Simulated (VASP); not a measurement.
# HfW (F-43m) in VASP: a series of runs

Runs on HfW. Level: PBE. Tasks: single point, relaxation of cell and atoms.

All numbers are computed with VASP 6.6.1; they aren't measurements. Logs are shortened: lines on timing, memory, paths and dates and some standing lists are left out, and cuts for length are marked.

### Step 1. The cell of the first run

The structure is cubic, space group F-43m (No. 216). Conventional cell: a = 6.147 Å, b = 6.147 Å, c = 6.147 Å, α = 90.00°, β = 90.00°, γ = 90.00°. Hf (site symmetry -43m) has 4 W at 2.66 Å within 3.5 Å. Within 3.5 Å of W (site symmetry -43m) lie 4 Hf at 2.66 Å.

### Step 2. Single point, PBE

File INCAR:

```
PREC = Accurate ; ENCUT = 520
EDIFF = 1E-7 ; ISMEAR = 0
SIGMA = 0.1 ; LREAL = F
LASPH = T ; NELM = 60
ALGO = Fast ; ISIF = 2
LWAVE = F ; LCHARG = F
GGA = PE ; NBANDS = 19
```

File KPOINTS:

```
Automatic mesh
0
Gamma
  6 6 6
```

File POSCAR:

```
HfW
1.0
    0.0000000000      3.0732888086      3.0732888086
    3.0732888086      0.0000000000      3.0732888086
    3.0732888086      3.0732888086      0.0000000000
Hf W
1 1
Direct
    0.7500000000      0.7500000000      0.7500000000
    0.0000000000      0.0000000000      0.0000000000
```

Potentials or basis: VASP PAW PBE potentials, release 64 (Hf_pv, W_sv).

Launch:

```console
> cat potpaw_PBE.64/Hf_pv/POTCAR potpaw_PBE.64/W_sv/POTCAR > POTCAR
> mpirun -np 1 vasp_std > vasp.out
```

OUTCAR:

```text
PREC = Accurate
   ENCUT = 520
   EDIFF = 1E-7
   ISMEAR = 0
   LREAL = F
   LASPH = T
   NELM = 60
   ISIF = 2
   GGA = PE

 ion  position               nearest neighbor table
   1  0.750  0.750  0.750-   2 2.66   2 2.66   2 2.66   2 2.66
   2  0.000  0.000  0.000-   1 2.66   1 2.66   1 2.66   1 2.66

  LATTYP: Found a face centered cubic cell.
 ALAT       =     6.1465776172

  Lattice vectors:

 A1 = (   0.0000000000,   3.0732888086,   3.0732888086)
 A2 = (   3.0732888086,   0.0000000000,   3.0732888086)
 A3 = (   3.0732888086,   3.0732888086,   0.0000000000)

Analysis of symmetry for initial positions (statically):
=====================================================================
 Subroutine PRICEL returns:
 Original cell was already a primitive cell.

 Routine SETGRP: Setting up the symmetry group for a
 face centered cubic supercell.

 Subroutine GETGRP returns: Found 24 space group operations
 (whereof 24 operations were pure point group operations)
 out of a pool of 48 trial point group operations.

The static configuration has the point symmetry T_d .

Analysis of symmetry for dynamics (positions and initial velocities):
=====================================================================
 Subroutine PRICEL returns:
 Original cell was already a primitive cell.

 Routine SETGRP: Setting up the symmetry group for a
 face centered cubic supercell.

 Subroutine GETGRP returns: Found 24 space group operations
 (whereof 24 operations were pure point group operations)
 out of a pool of 48 trial point group operations.

The dynamic configuration has the point symmetry T_d .

 Subroutine INISYM returns: Found 24 space group operations
 (whereof 24 operations are pure point group operations),
 and found     1 'primitive' translations

----------------------------------------------------------------------------------------

                                     Primitive cell

  volume of cell :      58.0551

  direct lattice vectors                    reciprocal lattice vectors
     0.000000000  3.073288809  3.073288809    -0.162692162  0.162692162  0.162692162
     3.073288809  0.000000000  3.073288809     0.162692162 -0.162692162  0.162692162
     3.073288809  3.073288809  0.000000000     0.162692162  0.162692162 -0.162692162

  length of vectors
     4.346286714  4.346286714  4.346286714     0.281791090  0.281791090  0.281791090

  position of ions in fractional coordinates (direct lattice)
     0.750000000  0.750000000  0.750000000
     0.000000000  0.000000000  0.000000000

  ion indices of the primitive-cell ions
   primitive index   ion index
                 1           1
                 2           2

----------------------------------------------------------------------------------------

 KPOINTS: Automatic mesh

Automatic generation of k-mesh.
 Grid dimensions read from file:
 generate k-points for:    6    6    6

 Generating k-lattice:

  Cartesian coordinates                     Fractional coordinates (reciprocal lattice)
    -0.027115360  0.027115360  0.027115360     0.166666667  0.000000000  0.000000000
     0.027115360 -0.027115360  0.027115360     0.000000000  0.166666667  0.000000000
     0.027115360  0.027115360 -0.027115360     0.000000000  0.000000000  0.166666667

  Length of vectors
     0.046965182  0.046965182  0.046965182

  Shift w.r.t. Gamma in fractional coordinates (k-lattice)
     0.000000000  0.000000000  0.000000000

 Subroutine IBZKPT returns following result:
 ===========================================

 Found     16 irreducible k-points:

 Following reciprocal coordinates:
            Coordinates               Weight
  0.000000  0.000000  0.000000      1.000000
  0.166667  0.000000  0.000000      8.000000
  0.333333  0.000000  0.000000      8.000000
  0.500000  0.000000  0.000000      4.000000
  0.166667  0.166667  0.000000      6.000000
  0.333333  0.166667  0.000000     24.000000
[... 8 lines left out ...]
 -0.333333  0.333333  0.166667     24.000000
 -0.333333  0.500000  0.166667     12.000000
   k-points           NKPTS =     16   k-points in BZ     NKDIM =     16   number of bands    NBANDS=     19
   number of dos      NEDOS =    301   number of ions     NIONS =      2
   total plane-waves  NPLWV =  32768
   dimension x,y,z NGX =    32 NGY =   32 NGZ =   32
   dimension x,y,z NGXF=    64 NGYF=   64 NGZF=   64
   ions per type =               1   1
   NGX,Y,Z   is equivalent  to a cutoff of  12.24, 12.24, 12.24 a.u.
   NGXF,Y,Z  is equivalent  to a cutoff of  24.48, 24.48, 24.48 a.u.
 SYSTEM =  unknown system
   PREC   = accura    normal or accurate (medium, high low for compatibility)
   ISTART =      0    job   : 0-new  1-cont  2-samecut
   ICHARG =      2    charge: 1-file 2-atom 10-const
   ISPIN  =      1    spin polarized calculation?
   LNONCOLLINEAR =      F non collinear calculations
   LSORBIT =      F    spin-orbit coupling
   LASPH  =      T    aspherical Exc in radial PAW
   ENCUT  =  520.0 eV  38.22 Ry    6.18 a.u.   8.08  8.08  8.08*2*pi/ulx,y,z
   NELM   =     60;   NELMIN=  2; NELMDL= -5     # of ELM steps
   EDIFF  = 0.1E-06   stopping-criterion for ELM
   LREAL  =      F    real-space projection
   EDIFFG = 0.1E-05   stopping-criterion for IOM
   NSW    =      0    number of steps for IOM
   IBRION =     -1    ionic relax: 0-MD 1-quasi-New 2-CG
   NFREE  =      0    steps in history (QN), initial steepest desc. (CG)
   ISIF   =      2    stress and relaxation
   ISYM   =      2    0-nonsym 1-usesym 2-fastsym
   POTIM  = 0.5000    time-step for ionic-motion
   TEBEG  =    0.0;   TEEND  =   0.0 temperature during run
   PSTRESS=    0.0 pullay stress
   NELECT =      24.0000    total number of electrons
   NUPDOWN=      -1.0000    fix difference up-down
   EMIN   =  10.00;   EMAX   =-10.00  energy-range for DOS
   EFERMI =   0.00;   METHOD = LEGACY
   ISMEAR =     0;   SIGMA  =   0.10  broadening in eV -4-tet -1-fermi 0-gaus
   EFERMI_NEDOS =   21; number of points for ismear=-14 and -15
   IALGO  =     68    algorithm
   IMIX   =      4    mixing-type and parameters
     AMIX     =   0.40;   BMIX     =  1.00
     AMIX_MAG =   1.60;   BMIX_MAG =  1.00
  volume/ion in A,a.u.               =      29.03       195.89
  Fermi-wavevector in a.u.,A,eV,Ry     =   1.219547  2.304610 20.235875  1.487295
  Thomas-Fermi vector in A             =   2.354795
   LORBIT       =      0    0 simple, 1 ext, 2 COOP (PROOUT), +10 PAW based schemes
   GGA     = PE    functional components
   LHFCALC =     F    Hartree Fock is set to
   AEXX    =    0.0000 exact exchange contribution
   IVDW    =     0    specifies the selected vdW correction
   LEPSILON=     F    determine dielectric tensor
   LRPA    =     F    only Hartree local field effects (RPA)
 non-spin polarized calculation
 RMM-DIIS sequential band-by-band and
 Gauss-broadening in eV      SIGMA  =   0.10
  energy-cutoff  :      520.00
  volume of cell :       58.06
 maximum number of plane-waves:      1588
   NGX = 17   NGY = 17   NGZ = 17

 number of electron      24.0000004 magnetization

 Free energy of the ion-electron system (eV)
  ---------------------------------------------------
  ext. energy  EPLUGINS =         0.00000000
  ---------------------------------------------------
  free energy    TOTEN  =       -17.11394273 eV

  energy without entropy =      -17.08933246  energy(sigma->0) =      -17.10163759

 E-fermi :   3.0048     XC(G=0):  -9.8909

 val. band max:        2.9806015432   @ k =   0.5000   0.1667   0.0000
 cond. band min:       3.0464823337   @ k =   0.3333   0.0000   0.0000
 fundamental gap:      0.0658807905
 Fermi energy:         3.0048046186

 k-point     1 :       0.0000    0.0000    0.0000
  band No.  band energies     occupation
      1     -69.9098      2.00000
      2     -34.2048      2.00000
      3     -34.2048      2.00000
      4     -34.2048      2.00000
      5     -26.8597      2.00000
      6     -26.8597      2.00000
[... 11 lines left out ...]
     18       9.0200      0.00000
     19      12.4191      0.00000

 k-point     2 :       0.1667    0.0000    0.0000
  band No.  band energies     occupation
      1     -69.9099      2.00000
      2     -34.2066      2.00000
      3     -34.2066      2.00000
      4     -34.2050      2.00000
      5     -26.8637      2.00000
      6     -26.8566      2.00000
[... 11 lines left out ...]
     18       8.8972      0.00000
     19      12.4050      0.00000

 k-point     3 :       0.3333    0.0000    0.0000
  band No.  band energies     occupation
      1     -69.9102      2.00000
      2     -34.2102      2.00000
      3     -34.2102      2.00000
      4     -34.2053      2.00000
      5     -26.8716      2.00000
      6     -26.8504      2.00000
[... 11 lines left out ...]
     18       8.5038      0.00000
     19       9.5939      0.00000

 k-point     4 :       0.5000    0.0000    0.0000
  band No.  band energies     occupation
      1     -69.9103      2.00000
      2     -34.2120      2.00000
      3     -34.2120      2.00000
      4     -34.2055      2.00000
      5     -26.8753      2.00000
      6     -26.8474      2.00000
[... 11 lines left out ...]
     18       8.0943      0.00000
     19       8.1741      0.00000

 k-point     5 :       0.1667    0.1667    0.0000
  band No.  band energies     occupation
      1     -69.9100      2.00000
      2     -34.2088      2.00000
      3     -34.2088      2.00000
      4     -34.2017      2.00000
      5     -26.8700      2.00000
      6     -26.8531      2.00000
[... 11 lines left out ...]
     18       9.1303      0.00000
     19      12.3987      0.00000
[... 158 lines left out ...]
      2     -34.2208      2.00000
      3     -34.2208      2.00000
      4     -34.1926      2.00000
      5     -26.9002      2.00000
      6     -26.8334      2.00000
[... 11 lines left out ...]
     18       8.3276      0.00000
     19       8.4232      0.00000

 k-point    14 :       0.5000    0.3333    0.1667
  band No.  band energies     occupation
      1     -69.9103      2.00000
      2     -34.2206      2.00000
      3     -34.2154      2.00000
      4     -34.1947      2.00000
      5     -26.8861      2.00000
      6     -26.8436      2.00000
[... 11 lines left out ...]
     18       8.8698      0.00000
     19       9.2794      0.00000

 k-point    15 :      -0.3333    0.3333    0.1667
  band No.  band energies     occupation
      1     -69.9104      2.00000
      2     -34.2235      2.00000
      3     -34.2175      2.00000
      4     -34.1922      2.00000
      5     -26.8887      2.00000
      6     -26.8423      2.00000
[... 11 lines left out ...]
     18       8.3382      0.00000
     19       8.3851      0.00000

 k-point    16 :      -0.3333    0.5000    0.1667
  band No.  band energies     occupation
      1     -69.9105      2.00000
      2     -34.2228      2.00000
      3     -34.2209      2.00000
      4     -34.1906      2.00000
      5     -26.8946      2.00000
      6     -26.8390      2.00000
[... 11 lines left out ...]
     18       8.3134      0.00000
     19       8.3713      0.00000

------------------------ aborting loop because EDIFF is reached ----------------------------------------

  FORCE on cell =-STRESS in cart. coord.  units (eV):
  Direction    XX          YY          ZZ          XY          YZ          ZX
  --------------------------------------------------------------------------------------
  -------------------------------------------------------------------------------------
  Total       -0.0920009     -0.0920009     -0.0920009     -0.0000000     -0.0000000      0.0000000
  in kB       -2.5389993     -2.5389993     -2.5389993     -0.0000000     -0.0000000      0.0000000
  external PRESSURE =      -2.5389993 kB  Pullay stress =       0.0000000 kB

 VOLUME and BASIS-vectors are now :
 -----------------------------------------------------------------------------
  energy-cutoff  :      520.00
  volume of cell :       58.06
      direct lattice vectors                 reciprocal lattice vectors
     0.000000000  3.073288809  3.073288809    -0.162692162  0.162692162  0.162692162
     3.073288809  0.000000000  3.073288809     0.162692162 -0.162692162  0.162692162
     3.073288809  3.073288809  0.000000000     0.162692162  0.162692162 -0.162692162

 POSITION                                       TOTAL-FORCE (eV/Angst)
 -----------------------------------------------------------------------------------
      4.60993      4.60993      4.60993         0.000000      0.000000      0.000000
      0.00000      0.00000      0.00000        -0.000000     -0.000000     -0.000000
 -----------------------------------------------------------------------------------
    total drift:                                0.000000      0.000000      0.000000

  FREE ENERGIE OF THE ION-ELECTRON SYSTEM (eV)
  ---------------------------------------------------
  free  energy   TOTEN  =       -17.1139427330 eV

  energy  without entropy=      -17.0893324552  energy(sigma->0) =      -17.10163759
```

It took 53 s on 1 thread of Intel Xeon 8259CL, shared host; peak memory 0.15 GiB.

Results:

* Free energy: -17.1139 eV
* Pressure: -0.3 GPa
* Band gap on the k mesh: zero (bands 12 and 13 overlap by 0.38 eV)

Levels at points of the mesh, in eV from the Fermi level:
```
           k point  band 9  band 10  band 11  band 12  band 13  band 14  band 15  band 16
(0.00, 0.00, 0.00)   -0.84    -0.84    -0.24    -0.24    -0.24     2.27     2.27     2.27
(0.50, 0.00, 0.00)   -1.00    -0.73    -0.73    -0.27    -0.27    -0.06     3.30     3.30
(0.50, 0.50, 0.00)   -1.74    -1.09    -0.75    -0.18    -0.18     1.01     2.99     4.32
```

Caveat: spin-orbit coupling is left out, which moves the levels of the heavy elements.

### Step 3. Relaxation of cell and atoms, PBE

This run uses another cell than the first one, of 25.16 Å³/atom.

File INCAR:

```
SYSTEM = HfW
PREC = Accurate ; ENCUT = 600
EDIFF = 1E-6 ; ISMEAR = 0
SIGMA = 0.1 ; LREAL = .FALSE.
LASPH = .TRUE. ; NELM = 80
ALGO = Normal ; ISIF = 3
LWAVE = .FALSE. ; LCHARG = .FALSE.
GGA = PE ; IBRION = 2
NSW = 90 ; EDIFFG = -0.04
```

File KPOINTS:

```
Automatic mesh
0
G
  6 6 6
  0 0 0
```

File POSCAR:

```
HfW
1.0
    0.0000000000      2.9304303300      2.9304303300
    2.9304303300      0.0000000000      2.9304303300
    2.9304303300      2.9304303300      0.0000000000
Hf W
1 1
Direct
    0.7500000000      0.7500000000      0.7500000000
    0.0000000000      0.0000000000      0.0000000000
```

Potentials or basis: VASP PAW PBE potentials, release 64 (Hf_pv, W_sv).

Launch:

```console
> cat potpaw_PBE.64/Hf_pv/POTCAR potpaw_PBE.64/W_sv/POTCAR > POTCAR
> mpirun -np 1 vasp_std > vasp.out
```

Run time: 2.6 min. Hardware: 1 thread of Intel Xeon 8259CL, shared host; peak memory 0.19 GiB.

The run converged. Its results:

```
Free energy                           : -17.1132 eV
Relaxed volume                        : 28.94 Å³/atom
Relaxed cell                          : a = 4.342 Å, b = 4.342 Å, c = 4.342 Å, α = 60.00°, β = 60.00°, γ = 60.00°
Space group after relaxing (to 0.1 Å) : F-43m (No. 216)
Energy gained by relaxing             : 117.9 meV/atom
Ionic steps                           : 3
Pressure after relaxing               : -0.1 GPa
Band gap on the k mesh                : zero (bands 12 and 13 overlap by 0.38 eV)
```

Step by step:
```tsv
step	energy change (eV)	largest force (eV/Å)	pressure (GPa)	volume (Å³)
1	0.0000	0.0000	11.14	50.33
2	-0.1163	0.0000	-5.56	64.18
3	-0.2358	0.0000	-0.06	57.89
```

Final structure:
```cif
data_structure
_symmetry_space_group_name_H-M 'P 1'
_symmetry_Int_Tables_number 1
_cell_length_a 4.3421
_cell_length_b 4.3421
_cell_length_c 4.3421
_cell_angle_alpha 60.000
_cell_angle_beta 60.000
_cell_angle_gamma 60.000
_cell_volume 57.89
loop_
_atom_site_label
_atom_site_type_symbol
_atom_site_fract_x
_atom_site_fract_y
_atom_site_fract_z
_atom_site_occupancy
Hf1 Hf 0.75000 0.75000 0.75000 1
W1 W 0.00000 0.00000 0.00000 1
```

Levels at points of the mesh, in eV from the Fermi level:
```csv
k point,band 9,band 10,band 11,band 12,band 13,band 14,band 15,band 16
"(0.00, 0.00, 0.00)",-0.85,-0.85,-0.24,-0.24,-0.24,2.27,2.27,2.27
"(0.50, 0.00, 0.00)",-1.00,-0.74,-0.74,-0.28,-0.28,-0.05,3.31,3.31
"(0.50, 0.50, 0.00)",-1.75,-1.08,-0.75,-0.18,-0.18,1.01,3.00,4.34
```

Caveat: the volume moved by over 15 % at a fixed basis, so the end points are rough; spin-orbit coupling is left out, which moves the levels of the heavy elements.

The gap in the log of VASP goes by the Fermi energy; the results here count the filled bands.